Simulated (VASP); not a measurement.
# Se (P3_121) in VASP: a series of runs

Runs on Se. Level: PBEsol. Tasks: vibrations by perturbation theory.

Everything below comes from runs of VASP 6.6.1. Logs are shortened: lines on timing, memory, paths and dates and some standing lists are left out, and cuts for length are marked.

### Step 1. The cell of the first run

The structure is trigonal, space group P3_121 (No. 152). The conventional cell has a = 3.570 Å, b = 3.570 Å, c = 5.139 Å, α = 90.00°, β = 90.00°, γ = 120.00°. Within 3.3 Å of Se (site symmetry 2) lie 6 Se at 2.47 to 2.80 Å.

### Step 2. Vibrations by perturbation theory, PBEsol

File INCAR:

```
  PREC = Accurate
  ENCUT = 500
  EDIFF = 1E-8
  ISMEAR = 0
  SIGMA = 0.01
  LREAL = False
  LASPH = True
  NELM = 120
  ALGO = Normal
  ISIF = 2
  LWAVE = False
  LCHARG = False
  GGA = PS
  IBRION = 8
  NSW = 1
  GGA_COMPAT = False
```

File KPOINTS:

```
Automatic mesh
0
Gamma
  6 6 6
```

File POSCAR:

```
Se
1.0
    3.5698711207      0.0000000000      0.0000000000
   -1.7849355604      3.0915990788      0.0000000000
    0.0000000000      0.0000000000      5.1388287461
Se
3
Direct
    0.2875261155      0.0000000000      0.3333333333
    0.0000000000      0.2875261155      0.6666666667
    0.7124738845      0.7124738845      0.0000000000
```

Potentials or basis: VASP PAW PBE potentials, release 64 (Se).

Run with:

```
cat potpaw_PBE.64/Se/POTCAR > POTCAR
mpirun -np 1 vasp_std > vasp.out
```

OUTCAR:

```text
PREC = Accurate
   ENCUT = 500
   EDIFF = 1E-8
   ISMEAR = 0
   LREAL = False
   LASPH = True
   NELM = 120
   ISIF = 2
   GGA = PS
   IBRION = 8
   NSW = 1

 ion  position               nearest neighbor table
   1  0.288  0.000  0.333-   3 2.47   2 2.47
   2  0.000  0.288  0.667-   3 2.47   1 2.47
   3  0.712  0.712  0.000-   1 2.47   2 2.47

  LATTYP: Found a hexagonal cell.
 ALAT       =     3.5698711207
 C/A-ratio  =     1.4394997949

  Lattice vectors:

 A1 = (   3.5698711207,   0.0000000000,   0.0000000000)
 A2 = (  -1.7849355604,   3.0915990788,   0.0000000000)
 A3 = (   0.0000000000,   0.0000000000,   5.1388287461)

Analysis of symmetry for initial positions (statically):
=====================================================================
 Subroutine PRICEL returns:
 Original cell was already a primitive cell.

 Routine SETGRP: Setting up the symmetry group for a
 hexagonal supercell.

 Subroutine GETGRP returns: Found  6 space group operations
 (whereof  2 operations were pure point group operations)
 out of a pool of 24 trial point group operations.

The static configuration has the point symmetry C_2 .
 The point group associated with its full space group is D_3 .

Analysis of symmetry for dynamics (positions and initial velocities):
=====================================================================
 Subroutine PRICEL returns:
 Original cell was already a primitive cell.

 Routine SETGRP: Setting up the symmetry group for a
 hexagonal supercell.

 Subroutine GETGRP returns: Found  6 space group operations
 (whereof  2 operations were pure point group operations)
 out of a pool of 24 trial point group operations.

The dynamic configuration has the point symmetry C_2 .
 The point group associated with its full space group is D_3 .

 Subroutine INISYM returns: Found  6 space group operations
 (whereof  2 operations are pure point group operations),
 and found     1 'primitive' translations

----------------------------------------------------------------------------------------

                                     Primitive cell

  volume of cell :      56.7153

  direct lattice vectors                    reciprocal lattice vectors
     3.569871121  0.000000000  0.000000000     0.280122157  0.161728603  0.000000000
    -1.784935560  3.091599079  0.000000000     0.000000000  0.323457206  0.000000000
     0.000000000  0.000000000  5.138828746     0.000000000  0.000000000  0.194596872

  length of vectors
     3.569871121  3.569871121  5.138828746     0.323457206  0.323457206  0.194596872

  position of ions in fractional coordinates (direct lattice)
     0.287526116  0.000000000  0.333333333
     0.000000000  0.287526116  0.666666667
     0.712473884  0.712473884  0.000000000

  ion indices of the primitive-cell ions
   primitive index   ion index
                 1           1
                 2           2
                 3           3

----------------------------------------------------------------------------------------

 KPOINTS: Automatic mesh

Automatic generation of k-mesh.
 Grid dimensions read from file:
 generate k-points for:    6    6    6

 Generating k-lattice:

[... 113 lines left out ...]

 val. band max:        6.6845596449   @ k =   0.3333   0.3333   0.5000
 cond. band min:       6.8357884371   @ k =   0.3333   0.3333   0.5000
 fundamental gap:      0.1512287922
 Fermi energy:         6.8337122302

 k-point     1 :       0.0000    0.0000    0.0000
  band No.  band energies     occupation
      1     -11.0273      2.00000
      2      -6.2818      2.00000
      3      -6.2818      2.00000
      4       3.2443      2.00000
      5       3.8402      2.00000
      6       3.8402      2.00000
      7       4.6752      2.00000
      8       4.6752      2.00000
      9       5.3964      2.00000
     10       8.2562      0.00000
     11       8.2562      0.00000
     12       9.3800      0.00000
     13      12.6511      0.00000
[... 354 lines left out ...]
  band No.  band energies     occupation
      1      -9.5209      2.00000
      2      -8.0838      2.00000
      3      -4.4705      2.00000
      4       0.3637      2.00000
      5       1.0769      2.00000
      6       2.2368      2.00000
      7       2.6778      2.00000
      8       5.4839      2.00000
      9       5.7063      2.00000
     10       7.9887      0.00000
     11       8.6518      0.00000
     12      10.3542      0.00000
     13      11.8959      0.00000

 [... further k-points ...]

------------------------ aborting loop because EDIFF is reached ----------------------------------------

  FORCE on cell =-STRESS in cart. coord.  units (eV):
  Direction    XX          YY          ZZ          XY          YZ          ZX
  --------------------------------------------------------------------------------------
  -------------------------------------------------------------------------------------
  Total        5.3777193      5.3777193      5.4623703     -0.0000000      0.0000000      0.0000000
  in kB      151.9178690    151.9178690    154.3092174     -0.0000000      0.0000000      0.0000000
  external PRESSURE =     152.7149851 kB  Pullay stress =       0.0000000 kB

 VOLUME and BASIS-vectors are now :
 -----------------------------------------------------------------------------
  energy-cutoff  :      500.00
  volume of cell :       56.72
      direct lattice vectors                 reciprocal lattice vectors
     3.569871121  0.000000000  0.000000000     0.280122157  0.161728603  0.000000000
    -1.784935560  3.091599079  0.000000000     0.000000000  0.323457206  0.000000000
     0.000000000  0.000000000  5.138828746     0.000000000  0.000000000  0.194596872

 POSITION                                       TOTAL-FORCE (eV/Angst)
 -----------------------------------------------------------------------------------
      1.02643      0.00000      1.71294         0.025040      0.000000      0.000000
     -0.51322      0.88892      3.42589        -0.012520      0.021685     -0.000000
      1.27172      2.20268      0.00000        -0.012520     -0.021685     -0.000000
 -----------------------------------------------------------------------------------
    total drift:                               -0.000000     -0.000001     -0.000000

  FREE ENERGIE OF THE ION-ELECTRON SYSTEM (eV)
  ---------------------------------------------------
  free  energy   TOTEN  =       -11.0310241861 eV

  energy  without entropy=      -11.0308775159  energy(sigma->0) =      -11.03095085

[... ionic steps 2 to 3 ...]

--------------------------------------- Ionic step        4  -------------------------------------------

------------------------ aborting loop because EDIFF is reached ----------------------------------------

--------------------------------------- Ionic step        5  -------------------------------------------

------------------------ aborting loop because EDIFF is reached ----------------------------------------

--------------------------------------- Ionic step        6  -------------------------------------------

 Free energy of the ion-electron system (eV)
  ---------------------------------------------------
  ---------------------------------------------------
  free energy    TOTEN  =        -0.09245316 eV

  energy without entropy =       -0.09245316

------------------------ aborting loop because EDIFF is reached ----------------------------------------

 INTERNAL STRAIN TENSOR  FOR ION    1  DIRECTION 3   (eV/Angst):
 -----------------------------------------------------------------------------
    -0.00421 -0.94358  1.57561
    -0.93312  0.01476 -0.02386
     1.50439 -0.02640 -0.00234

 INTERNAL STRAIN TENSOR FOR ION    3 for displacements in x,y,z  (eV/Angst):
          X           Y           Z          XY          YZ          ZX
  --------------------------------------------------------------------------------
  x     3.44600     2.40377     1.47087     0.82094    -0.31835    -0.92610
  y     4.30344     5.82866     2.54762     0.32579     0.90308    -0.76060
  z     0.81263    -0.81263     0.00000     0.47440    -1.30284    -0.78780

 SECOND DERIVATIVES (NOT SYMMETRIZED)
 ------------------------------------
               1X          1Y          1Z          2X          2Y          2Z          3X          3Y          3Z
  1X    -2.957163    0.000000   -0.000000    1.478581   -0.369527    1.060998    1.478581    0.369527   -1.060998
  1Y     0.000000   -1.537408    1.333048   -0.890621    0.768704   -0.666524    0.890621    0.768704   -0.666524
  1Z    -0.000000    1.049622   -3.298566    0.876852   -0.524811    1.649283   -0.876852   -0.524811    1.649283
  2X     1.491833   -0.882970    1.107725   -1.892347    0.614772   -1.154453    0.400514    0.268198    0.046728
  2Y    -0.361876    0.755452   -0.585589    0.614772   -2.602224   -0.666524   -0.252896    1.846772    1.252113
  2Z     0.892926   -0.496970    1.649283   -0.909000   -0.524811   -3.298566    0.016074    1.021782    1.649283
  3X     1.491833    0.882970   -1.107725    0.400514   -0.268198   -0.046728   -1.892347   -0.614772    1.154453
  3Y     0.361876    0.755452   -0.585589    0.252896    1.846772    1.252113   -0.614772   -2.602224   -0.666524
  3Z    -0.892926   -0.496970    1.649283   -0.016074    1.021782    1.649283    0.909000   -0.524811   -3.298566

 Eigenvectors and eigenvalues of the dynamical matrix
 ----------------------------------------------------

   1 f  =    4.621223 THz    29.036003 2PiTHz  154.147418 cm-1    19.111835 meV
             X         Y         Z           dx          dy          dz
      1.026431  0.000000  1.712943    -0.220192   -0.285674    0.501179
     -0.513216  0.888915  3.425886    -0.130164    0.330688    0.092313
      1.271720  2.202684  0.000000     0.358607   -0.055459   -0.593492
[... 43 lines left out ...]
   9 f/i=    0.056019 THz     0.351976 2PiTHz    1.868583 cm-1     0.231675 meV
             X         Y         Z           dx          dy          dz
      1.026431  0.000000  1.712943    -0.000000    0.021011    0.576968
     -0.513216  0.888915  3.425886    -0.018196   -0.010505    0.576968
      1.271720  2.202684  0.000000     0.018196   -0.010505    0.576968

--------------------------------------------------------------------------------------------------------

 ELASTIC MODULI CONTR FROM IONIC RELAXATION (kBar)
 Direction    XX          YY          ZZ          XY          YZ          ZX
 --------------------------------------------------------------------------------
 XX        -626.2654   -516.4459   -287.3239      0.0000     73.7781     -0.0000
 YY        -516.4459   -626.2654   -287.3239      0.0000    -73.7781      0.0000
 ZZ        -287.3239   -287.3239   -144.4897      0.0000      0.0000      0.0000
 XY           0.0000      0.0000      0.0000    -55.4092      0.0000     76.3858
 YZ          73.7781    -73.7781      0.0000      0.0000    -99.7497      0.0000
 ZX          -0.0000      0.0000      0.0000     76.3858      0.0000   -107.0233
 --------------------------------------------------------------------------------
```

Run time: 4.5 min. Hardware: 1 thread of Intel Xeon (Emerald Rapids), shared host; peak memory 0.3 GiB.

What came out:

```yaml
Highest_phonon_frequency_at_Γ: 154 cm⁻¹
```

Phonon frequencies in cm⁻¹ (negative: imaginary):
| q point | frequencies |
| --- | --- |
| (0.000, 0.000, 0.000) | -2 -2 -2 51 80 80 132 154 154 |

Caveat: the cell stands under pressure or tension, which shifts response properties; the PAW data sets were made with another functional, which shifts forces and pressure a little.

### Step 3. Vibrations by perturbation theory, PBEsol

This run uses another cell than the first one, of 19.85 Å³/atom.

File INCAR:

```
SYSTEM = Se
PREC     = Accurate       ! precision mode
ENCUT    = 500            ! plane-wave cutoff, eV
EDIFF    = 1E-8           ! SCF threshold, eV
ISMEAR   = 0              ! smearing method
SIGMA    = 0.01           ! smearing width, eV
LREAL    = .False.        ! projectors in reciprocal space
LASPH    = .True.         ! aspherical terms in the spheres
NELM     = 120            ! most SCF steps
ALGO     = Normal         ! electronic algorithm
ISIF     = 2              ! what is computed and relaxed
LWAVE    = .False.        ! write WAVECAR
LCHARG   = .False.        ! write CHGCAR
GGA      = PS             ! functional
NBANDS   = 16             ! bands
IBRION   = 8              ! ionic algorithm
NSW      = 1              ! ionic steps
GGA_COMPAT= .False.
```

File KPOINTS:

```
regular mesh
0
Gamma
  6 6 6
  0 0 0
```

File POSCAR:

```
Se
1.0
    3.6524040606      0.0000000000      0.0000000000
   -1.8262020303      3.1630747013      0.0000000000
    0.0000000000      0.0000000000      5.1545822350
Se
3
Direct
    0.2807486204      0.0000000000      0.3333333333
    0.0000000000      0.2807486204      0.6666666667
    0.7192513796      0.7192513796      0.0000000000
```

Potentials or basis: VASP PAW PBE potentials, release 64 (Se).

Run with:

```
cat potpaw_PBE.64/Se/POTCAR > POTCAR
mpirun -np 1 vasp_std > vasp.out
```

OUTCAR:

```text
SYSTEM = Se
   PREC = Accurate
   ENCUT = 500
   EDIFF = 1E-8
   ISMEAR = 0
   LREAL = .False.
   LASPH = .True.
   NELM = 120
   ISIF = 2
   GGA = PS
   IBRION = 8
   NSW = 1

 ion  position               nearest neighbor table
   1  0.281  0.000  0.333-   3 2.47   2 2.47
   2  0.000  0.281  0.667-   3 2.47   1 2.47
   3  0.719  0.719  0.000-   2 2.47   1 2.47

[... 730 lines left out ...]
  2Y    -0.650301    1.002454    0.180674    0.912822   -3.607331    0.068231   -0.262521    2.604877   -0.248905
  2Z    -0.249539    0.166803    3.185760    0.229854    0.132706   -6.371521    0.019686   -0.299509    3.185760
  3X     2.077858    1.187680    0.183099    0.475436   -0.274858   -0.064919   -2.553294   -0.912822   -0.118180
  3Y     0.650301    1.002454    0.180674    0.262521    2.604877   -0.248905   -0.912822   -3.607331    0.068231
  3Z     0.249539    0.166803    3.185760   -0.019686   -0.299509    3.185760   -0.229854    0.132706   -6.371521

 Eigenvectors and eigenvalues of the dynamical matrix
 ----------------------------------------------------

   1 f  =    5.456713 THz    34.285540 2PiTHz  182.016358 cm-1    22.567142 meV
             X         Y         Z           dx          dy          dz
      1.025407  0.000000  1.718194     0.071320   -0.006139   -0.079864
     -0.512704  0.888029  3.436388    -0.034411   -0.053986    0.738823
      1.313498  2.275046  0.000000    -0.022982    0.061504   -0.658960
[... 43 lines left out ...]
   9 f/i=    0.060820 THz     0.382144 2PiTHz    2.028742 cm-1     0.251532 meV
             X         Y         Z           dx          dy          dz
      1.025407  0.000000  1.718194     0.000000    0.020224    0.576996
     -0.512704  0.888029  3.436388    -0.017514   -0.010112    0.576996
      1.313498  2.275046  0.000000     0.017514   -0.010112    0.576996

--------------------------------------------------------------------------------------------------------

 ELASTIC MODULI CONTR FROM IONIC RELAXATION (kBar)
 Direction    XX          YY          ZZ          XY          YZ          ZX
 --------------------------------------------------------------------------------
 XX        -259.5798    -61.3999   -214.5244      0.0000   -201.1404      0.0000
 YY         -61.3999   -259.5798   -214.5244      0.0000    201.1404      0.0000
 ZZ        -214.5244   -214.5244   -286.7515      0.0000      0.0000      0.0000
 XY           0.0000     -0.0000      0.0000    -99.6262      0.0000   -199.2279
 YZ        -201.1404    201.1404      0.0000      0.0000   -439.1904      0.0000
 ZX           0.0000     -0.0000      0.0000   -199.2279      0.0000   -432.0507
 --------------------------------------------------------------------------------
```

stdout:

```text
POSCAR found type information on POSCAR Se
 POSCAR found :  1 types and       3 ions
 scaLAPACK will be used
 -----------------------------------------------------------------------------
|                                                                             |
|                                                                             |
|     You enforced a specific xc type in the INCAR file but a different       |
|     I HOPE YOU KNOW WHAT YOU ARE DOING!                                     |
|                                                                             |
 -----------------------------------------------------------------------------

 LDA part: xc-table for (Slater+PW92), standard interpolation
 POSCAR, INCAR and KPOINTS ok, starting setup
 FFT: planning ... GRIDC
 FFT: planning ... GRID_SOFT
 FFT: planning ... GRID
 WAVECAR not read
 entering main loop
 Linear response reoptimize wavefunctions to high precision
 Linear response DOF=           3
 Linear response progress:
 first order change of Fermi-energy   0.28331E+00
 force on displaced ion       1 direction 1 :  -4.134   0.000   0.000
 Linear response progress:
 first order change of Fermi-energy   0.98541E-04
 force on displaced ion       1 direction 2 :  -0.000  -2.026  -0.136
 Linear response progress:
 first order change of Fermi-energy   0.98748E-05
 force on displaced ion       1 direction 3 :  -0.005  -0.265  -6.372
 Linear response finished
```

It took 12 min on 1 thread of Intel Xeon 8481C, shared host; peak memory 0.33 GiB.

Results:

```
Highest phonon frequency at Γ : 182 cm⁻¹
```

Phonon frequencies in cm⁻¹ (negative: imaginary):
| q point | frequencies |
| --- | --- |
| (0.000, 0.000, 0.000) | -2 -2 -2 58 132 132 159 182 182 |

Caveat: the cell stands under pressure or tension, which shifts response properties; the PAW data sets were made with another functional, which shifts forces and pressure a little.
